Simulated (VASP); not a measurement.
# Co (Fd-3m) in VASP: notebook

Runs on Co. Level: PBE. Tasks: single point.

Everything below comes from runs of VASP 6.6.1. Logs are shortened: lines on timing, memory, paths and dates and some standing lists are left out, and cuts for length are marked.

### Step 1. The cell of the first run

It takes space group Fd-3m (No. 227, cubic). The conventional cell has a = 4.976 Å, b = 4.976 Å, c = 4.976 Å, α = 90.00°, β = 90.00°, γ = 90.00°. Within 2.9 Å of Co (site symmetry -43m) lie 4 Co at 2.15 Å.

This isn't the form of Co at room conditions, which is hcp.

### Step 2. Single point, PBE, collinear spin, ferromagnetic start (15.40 Å³/atom)

File INCAR:

```
SYSTEM = Co
PREC = Accurate
ENCUT = 520
EDIFF = 1E-7
ISMEAR = -1
SIGMA = 0.05
LREAL = .False.
LASPH = .True.
NELM = 150
ALGO = Normal
ISIF = 2
LWAVE = .False.
LCHARG = .True.
ISPIN = 2
MAGMOM = 2 2
LORBIT = 11
LMAXMIX = 4
GGA = PE
LELF = .True.
LVHAR = .True.
NBANDS = 20
```

File KPOINTS:

```
regular mesh
0
Gamma
  12 12 12
  0 0 0
```

File POSCAR:

```
Co
1.0
    0.0000000000      2.4878961276      2.4878961276
    2.4878961276      0.0000000000      2.4878961276
    2.4878961276      2.4878961276      0.0000000000
Co
2
Direct
    0.0000000000      0.0000000000      0.0000000000
    0.2500000000      0.2500000000      0.2500000000
```

Potentials or basis: VASP PAW PBE potentials, release 64 (Co).

Command:

```console
$ cat potpaw_PBE.64/Co/POTCAR > POTCAR
$ mpirun -np 1 vasp_std > vasp.out
```

OUTCAR:

```text
SYSTEM = Co
   PREC = Accurate
   ENCUT = 520
   EDIFF = 1E-7
   ISMEAR = -1
   LREAL = .False.
   LASPH = .True.
   NELM = 150
   ISIF = 2
   ISPIN = 2
   LORBIT = 11
   GGA = PE

 ion  position               nearest neighbor table
   1  0.000  0.000  0.000-   2 2.15   2 2.15   2 2.15   2 2.15
   2  0.250  0.250  0.250-   1 2.15   1 2.15   1 2.15   1 2.15

  LATTYP: Found a face centered cubic cell.
 ALAT       =     4.9757922552

  Lattice vectors:

 A1 = (   0.0000000000,   2.4878961276,   2.4878961276)
 A2 = (   2.4878961276,   0.0000000000,   2.4878961276)
 A3 = (   2.4878961276,   2.4878961276,   0.0000000000)

Analysis of symmetry for initial positions (statically):
=====================================================================
 Subroutine PRICEL returns:
 Original cell was already a primitive cell.

 Routine SETGRP: Setting up the symmetry group for a
 face centered cubic supercell.

 Subroutine GETGRP returns: Found 48 space group operations
 (whereof 24 operations were pure point group operations)
 out of a pool of 48 trial point group operations.

The static configuration has the point symmetry T_d .
 The point group associated with its full space group is O_h .

Analysis of symmetry for dynamics (positions and initial velocities):
=====================================================================
 Subroutine PRICEL returns:
 Original cell was already a primitive cell.

 Routine SETGRP: Setting up the symmetry group for a
 face centered cubic supercell.

 Subroutine GETGRP returns: Found 48 space group operations
 (whereof 24 operations were pure point group operations)
 out of a pool of 48 trial point group operations.

The dynamic configuration has the point symmetry T_d .
 The point group associated with its full space group is O_h .

Analysis of structural, dynamic, and magnetic symmetry:
=====================================================================
 Subroutine PRICEL returns:
 Original cell was already a primitive cell.

 Routine SETGRP: Setting up the symmetry group for a
 face centered cubic supercell.

 Subroutine GETGRP returns: Found 48 space group operations
 (whereof 24 operations were pure point group operations)
 out of a pool of 48 trial point group operations.

The overall configuration has the point symmetry T_d .
 The point group associated with its full space group is O_h .

 Subroutine INISYM returns: Found 48 space group operations
 (whereof 24 operations are pure point group operations),
 and found     1 'primitive' translations

----------------------------------------------------------------------------------------

                                     Primitive cell

  volume of cell :      30.7983

  direct lattice vectors                    reciprocal lattice vectors
     0.000000000  2.487896128  2.487896128    -0.200973021  0.200973021  0.200973021
     2.487896128  0.000000000  2.487896128     0.200973021 -0.200973021  0.200973021
     2.487896128  2.487896128  0.000000000     0.200973021  0.200973021 -0.200973021

  length of vectors
     3.518416445  3.518416445  3.518416445     0.348095483  0.348095483  0.348095483

  position of ions in fractional coordinates (direct lattice)
     0.000000000  0.000000000  0.000000000
     0.250000000  0.250000000  0.250000000

  ion indices of the primitive-cell ions
   primitive index   ion index
                 1           1
                 2           2

----------------------------------------------------------------------------------------

 KPOINTS: regular mesh

Automatic generation of k-mesh.
 Grid dimensions read from file:
 generate k-points for:   12   12   12

 Generating k-lattice:

  Cartesian coordinates                     Fractional coordinates (reciprocal lattice)
    -0.016747752  0.016747752  0.016747752     0.083333333  0.000000000  0.000000000
     0.016747752 -0.016747752  0.016747752     0.000000000  0.083333333  0.000000000
     0.016747752  0.016747752 -0.016747752     0.000000000  0.000000000  0.083333333

  Length of vectors
     0.029007957  0.029007957  0.029007957

  Shift w.r.t. Gamma in fractional coordinates (k-lattice)
     0.000000000  0.000000000  0.000000000

 Subroutine IBZKPT returns following result:
 ===========================================

 Found     72 irreducible k-points:

 Following reciprocal coordinates:
            Coordinates               Weight
  0.000000  0.000000  0.000000      1.000000
  0.083333  0.000000  0.000000      8.000000
  0.166667  0.000000  0.000000      8.000000
  0.250000  0.000000  0.000000      8.000000
  0.333333  0.000000  0.000000      8.000000
  0.416667  0.000000  0.000000      8.000000
[... 16 lines left out ...]
  0.500000  0.166667  0.000000     24.000000
 -0.416667  0.166667  0.000000     24.000000
 [... further k-points ...]
   k-points           NKPTS =     72   k-points in BZ     NKDIM =     72   number of bands    NBANDS=     20
   number of dos      NEDOS =    301   number of ions     NIONS =      2
   total plane-waves  NPLWV =  21952
   dimension x,y,z NGX =    28 NGY =   28 NGZ =   28
   dimension x,y,z NGXF=    56 NGYF=   56 NGZF=   56
   ions per type =               2
   NGX,Y,Z   is equivalent  to a cutoff of  13.23, 13.23, 13.23 a.u.
   NGXF,Y,Z  is equivalent  to a cutoff of  26.46, 26.46, 26.46 a.u.
 SYSTEM =  Co
   PREC   = accura    normal or accurate (medium, high low for compatibility)
   ISTART =      0    job   : 0-new  1-cont  2-samecut
   ICHARG =      2    charge: 1-file 2-atom 10-const
   ISPIN  =      2    spin polarized calculation?
   LNONCOLLINEAR =      F non collinear calculations
   LSORBIT =      F    spin-orbit coupling
   LASPH  =      T    aspherical Exc in radial PAW
   ENCUT  =  520.0 eV  38.22 Ry    6.18 a.u.   6.54  6.54  6.54*2*pi/ulx,y,z
   NELM   =    150;   NELMIN=  2; NELMDL= -5     # of ELM steps
   EDIFF  = 0.1E-06   stopping-criterion for ELM
   LREAL  =      F    real-space projection
   EDIFFG = 0.1E-05   stopping-criterion for IOM
   NSW    =      0    number of steps for IOM
   IBRION =     -1    ionic relax: 0-MD 1-quasi-New 2-CG
   NFREE  =      0    steps in history (QN), initial steepest desc. (CG)
   ISIF   =      2    stress and relaxation
   ISYM   =      2    0-nonsym 1-usesym 2-fastsym
   POTIM  = 0.5000    time-step for ionic-motion
   TEBEG  =    0.0;   TEEND  =   0.0 temperature during run
   PSTRESS=    0.0 pullay stress
   NELECT =      18.0000    total number of electrons
   NUPDOWN=      -1.0000    fix difference up-down
   EMIN   =  10.00;   EMAX   =-10.00  energy-range for DOS
   EFERMI =   0.00;   METHOD = LEGACY
   ISMEAR =    -1;   SIGMA  =   0.05  broadening in eV -4-tet -1-fermi 0-gaus
   EFERMI_NEDOS =   21; number of points for ismear=-14 and -15
   IALGO  =     38    algorithm
   IMIX   =      4    mixing-type and parameters
     AMIX     =   0.40;   BMIX     =  1.00
     AMIX_MAG =   1.60;   BMIX_MAG =  1.00
  volume/ion in A,a.u.               =      15.40       103.92
  Fermi-wavevector in a.u.,A,eV,Ry     =   1.368748  2.586558 25.490113  1.873470
  Thomas-Fermi vector in A             =   2.494684
   LORBIT       =     11    0 simple, 1 ext, 2 COOP (PROOUT), +10 PAW based schemes
   GGA     = PE    functional components
   LHFCALC =     F    Hartree Fock is set to
   AEXX    =    0.0000 exact exchange contribution
   IVDW    =     0    specifies the selected vdW correction
   LEPSILON=     F    determine dielectric tensor
   LRPA    =     F    only Hartree local field effects (RPA)
 spin polarized calculation
  energy-cutoff  :      520.00
  volume of cell :       30.80
 maximum number of plane-waves:       869
 NGX is ok and might be reduce to    28
   NGX = 13   NGY = 13   NGZ = 13

 number of electron      18.0000008 magnetization       3.3846212

 Free energy of the ion-electron system (eV)
  ---------------------------------------------------
  ext. energy  EPLUGINS =         0.00000000
  ---------------------------------------------------
  free energy    TOTEN  =       -11.48648283 eV

  energy without entropy =      -11.46854012  energy(sigma->0) =      -11.47751148

 E-fermi :   5.8932     XC(G=0): -11.1592

 val. band max:        5.8807453966   @ k =  -0.4167   0.2500   0.0833
 cond. band min:       5.8932112541   @ k =  -0.1667   0.2500   0.0833
 fundamental gap:      0.0124658575
 Fermi energy:         5.8931687371

 spin component 1

 k-point     1 :       0.0000    0.0000    0.0000
  band No.  band energies     occupation
      1      -0.8064      1.00000
      2       2.3997      1.00000
      3       2.3997      1.00000
      4       2.6527      1.00000
      5       2.6527      1.00000
      6       2.6527      1.00000
[... 12 lines left out ...]
     19      21.6684      0.00000
     20      23.4781      0.00000
[... 507 lines left out ...]
 k-point    24 :      -0.4167    0.1667    0.0000
  band No.  band energies     occupation
      1       2.0438      1.00000
      2       2.3847      1.00000
      3       2.3895      1.00000
      4       2.6088      1.00000
      5       3.0136      1.00000
      6       3.0533      1.00000
[... 12 lines left out ...]
     19      25.8669      0.00000
     20      26.1806      0.00000

 [... further k-points ...]

 spin component 2

 k-point     1 :       0.0000    0.0000    0.0000
  band No.  band energies     occupation
      1      -0.6880      1.00000
      2       4.0445      1.00000
      3       4.0445      1.00000
      4       4.0640      1.00000
      5       4.0640      1.00000
      6       4.0640      1.00000
[... 12 lines left out ...]
     19      21.6545      0.00000
     20      23.5380      0.00000
[... 507 lines left out ...]
 k-point    24 :      -0.4167    0.1667    0.0000
  band No.  band energies     occupation
      1       2.9072      1.00000
      2       3.4876      1.00000
      3       3.8971      1.00000
      4       3.9881      1.00000
      5       4.4360      1.00000
      6       4.6343      1.00000
[... 12 lines left out ...]
     19      26.1700      0.00000
     20      26.4407      0.00000

 [... further k-points ...]

------------------------ aborting loop because EDIFF is reached ----------------------------------------

  FORCE on cell =-STRESS in cart. coord.  units (eV):
  Direction    XX          YY          ZZ          XY          YZ          ZX
  --------------------------------------------------------------------------------------
  -------------------------------------------------------------------------------------
  Total        1.2092578      1.2092578      1.2092578      0.0000000     -0.0000000      0.0000000
  in kB       62.9075497     62.9075497     62.9075497      0.0000000     -0.0000000      0.0000000
  external PRESSURE =      62.9075497 kB  Pullay stress =       0.0000000 kB

 VOLUME and BASIS-vectors are now :
 -----------------------------------------------------------------------------
  energy-cutoff  :      520.00
  volume of cell :       30.80
      direct lattice vectors                 reciprocal lattice vectors
     0.000000000  2.487896128  2.487896128    -0.200973021  0.200973021  0.200973021
     2.487896128  0.000000000  2.487896128     0.200973021 -0.200973021  0.200973021
     2.487896128  2.487896128  0.000000000     0.200973021  0.200973021 -0.200973021

 POSITION                                       TOTAL-FORCE (eV/Angst)
 -----------------------------------------------------------------------------------
      0.00000      0.00000      0.00000        -0.000000     -0.000000     -0.000000
      1.24395      1.24395      1.24395         0.000000      0.000000      0.000000
 -----------------------------------------------------------------------------------
    total drift:                                0.000000      0.000000      0.000000

  FREE ENERGIE OF THE ION-ELECTRON SYSTEM (eV)
  ---------------------------------------------------
  free  energy   TOTEN  =       -11.4864828329 eV

  energy  without entropy=      -11.4685401210  energy(sigma->0) =      -11.47751148

 total charge

# of ion       s       p       d       tot
------------------------------------------
    1        0.552   0.380   7.350   8.282
    2        0.552   0.380   7.350   8.282
--------------------------------------------------
tot          1.104   0.759  14.699  16.563

 magnetization (x)

# of ion       s       p       d       tot
------------------------------------------
    1       -0.029  -0.008   1.712   1.676
    2       -0.029  -0.008   1.712   1.676
--------------------------------------------------
tot         -0.057  -0.016   3.425   3.352
```

Run time: 51 s. Hardware: 1 thread of Intel Xeon 6975P-C (Granite Rapids), shared host; peak memory 0.21 GiB.

What came out:

```
Free energy                                           : -11.4865 eV
Pressure                                              : 6.3 GPa
Net moment                                            : 3.38 μB per cell
Site moments                                          : Co +1.68 μB
Valence electrons inside the program's atomic spheres : Co 8.28
```

Caveat: the cell stands under pressure.

### Step 3. Single point, PBE, collinear spin, ferromagnetic start (16.05 Å³/atom)

This run uses another cell than the first one, of 16.05 Å³/atom.

File INCAR:

```
PREC     = Accurate       # precision mode
ENCUT    = 520            # plane-wave cutoff, eV
EDIFF    = 1E-6           # SCF threshold, eV
ISMEAR   = -1             # smearing method
SIGMA    = 0.05           # smearing width, eV
LREAL    = F              # projectors in reciprocal space
LASPH    = T              # aspherical terms in the spheres
NELM     = 150            # most SCF steps
ALGO     = Normal         # electronic algorithm
ISIF     = 2              # what is computed and relaxed
LWAVE    = F              # write WAVECAR
LCHARG   = F              # write CHGCAR
ISPIN    = 2              # spin polarisation
MAGMOM   = 2 2            # initial moments
LORBIT   = 11             # projections on sites
LMAXMIX  = 4              # l up to which the mixer works
GGA      = PE             # functional
NBANDS   = 20             # bands
```

File KPOINTS:

```
regular mesh
0
Gamma
  12 12 12
```

File POSCAR:

```
Co
1.0
    0.0000000000      2.5222492568      2.5222492568
    2.5222492568      0.0000000000      2.5222492568
    2.5222492568      2.5222492568      0.0000000000
Co
2
Direct
    0.0000000000      0.0000000000      0.0000000000
    0.2500000000      0.2500000000      0.2500000000
```

Potentials or basis: VASP PAW PBE potentials, release 64 (Co).

Command:

```console
$ cat potpaw_PBE.64/Co/POTCAR > POTCAR
$ mpirun -np 1 vasp_std > vasp.out
```

Wall time 40 s (1 thread of Intel Xeon 6975P-C (Granite Rapids), shared host); peak memory 0.21 GiB.

It converged, with:

```
Free energy                                           : -11.5174 eV
Pressure                                              : 1.5 GPa
Net moment                                            : 3.43 μB per cell
Site moments                                          : Co +1.71 μB
Valence electrons inside the program's atomic spheres : Co 8.22
```

Levels at points of the mesh, in eV from the Fermi level:
Spin up:
```tsv
k point	band 7	band 8	band 9	band 10	band 11	band 12	band 13	band 14	band 15	band 16
(0.00, 0.00, 0.00)	-1.59	-1.59	-1.59	-0.61	-0.61	12.39	12.39	12.39	12.75	12.75
(0.50, 0.00, 0.00)	-1.38	-1.32	-1.32	-0.67	-0.67	0.77	9.04	9.04	12.27	12.97
(0.50, 0.50, 0.00)	-1.97	-1.97	-0.50	-0.50	1.28	1.28	4.68	4.68	9.76	9.76
```
Spin down:
```tsv
k point	band 4	band 5	band 6	band 7	band 8	band 9	band 10	band 11
(0.00, 0.00, 0.00)	-1.74	-1.73	-1.73	0.02	0.02	0.02	1.47	1.47
(0.50, 0.00, 0.00)	-1.69	-1.65	-1.65	-1.11	0.58	0.58	1.17	1.17
(0.50, 0.50, 0.00)	-1.61	-1.37	-1.37	-0.08	-0.08	1.32	1.32	2.52
```

### Step 4. Single point, PBE, collinear spin, ferromagnetic start

This run uses another cell than the first one, of 16.37 Å³/atom.

File INCAR:

```
SYSTEM = Co
  PREC = Accurate
  ENCUT = 520
  EDIFF = 1E-6
  ISMEAR = -1
  SIGMA = 0.05
  LREAL = .FALSE.
  LASPH = .TRUE.
  NELM = 150
  ALGO = Normal
  ISIF = 2
  LWAVE = .FALSE.
  LCHARG = .TRUE.
  ISPIN = 2
  MAGMOM = 2 2
  LORBIT = 11
  LMAXMIX = 4
  GGA = PE
  LELF = .TRUE.
  LVHAR = .TRUE.
  NBANDS = 20
```

File KPOINTS:

```
regular mesh
0
G
  12 12 12
  0 0 0
```

File POSCAR:

```
Co
1.0
    0.0000000000      2.5392919984      2.5392919984
    2.5392919984      0.0000000000      2.5392919984
    2.5392919984      2.5392919984      0.0000000000
Co
2
Direct
    0.0000000000      0.0000000000      0.0000000000
    0.2500000000      0.2500000000      0.2500000000
```

Command:

```console
$ cat potpaw_PBE.64/Co/POTCAR > POTCAR
$ mpirun -np 1 vasp_std > vasp.out
```

It took 42 s on 1 thread of Intel Xeon 6975P-C (Granite Rapids), shared host; peak memory 0.21 GiB.

The run converged. Its results:

```
Free energy                                           : -11.5193 eV
Pressure                                              : -0.6 GPa
Net moment                                            : 3.44 μB per cell
Site moments                                          : Co +1.72 μB
Valence electrons inside the program's atomic spheres : Co 8.19
```

Levels at points of the mesh, in eV from the Fermi level:
Spin up:
| k point | band 9 | band 10 | band 11 | band 12 | band 13 | band 14 |
| --- | --- | --- | --- | --- | --- | --- |
| (0.00, 0.00, 0.00) | -1.59 | -0.65 | -0.65 | 12.18 | 12.18 | 12.18 |
| (0.50, 0.00, 0.00) | -1.34 | -0.71 | -0.71 | 0.70 | 8.88 | 8.88 |
| (0.50, 0.50, 0.00) | -0.54 | -0.54 | 1.22 | 1.22 | 4.62 | 4.62 |
Spin down:
| k point | band 5 | band 6 | band 7 | band 8 | band 9 | band 10 |
| --- | --- | --- | --- | --- | --- | --- |
| (0.00, 0.00, 0.00) | -1.68 | -1.68 | 0.02 | 0.02 | 0.02 | 1.44 |
| (0.50, 0.00, 0.00) | -1.60 | -1.60 | -1.10 | 0.57 | 0.57 | 1.14 |
| (0.50, 0.50, 0.00) | -1.37 | -1.37 | -0.07 | -0.07 | 1.28 | 1.28 |

### Step 5. Overview

| cell | gap on the mesh (eV) | pressure (GPa) | moment (μB) |
| --- | --- | --- | --- |
| a = 3.518 Å, angles 60.0°, 2 atoms | none | 6.3 | 3.38 |
| a = 3.567 Å, angles 60.0°, 2 atoms | none | 1.5 | 3.43 |
| a = 3.591 Å, angles 60.0°, 2 atoms | none | -0.6 | 3.44 |

Alike in all rows: task single point; level PBE; potentials or basis VASP PAW PBE potentials, release 64 (Co); spin collinear, ferromagnetic start; k mesh 12 × 12 × 12; cutoff (eV) 520; smearing fermi-dirac 0.05 eV.

Caveats: the cell stands under pressure (at least some runs).

Total energies depend on the potentials used, so only differences within one code and one set of settings carry meaning.

The gap in the log of VASP goes by the Fermi energy; the results here count the filled bands.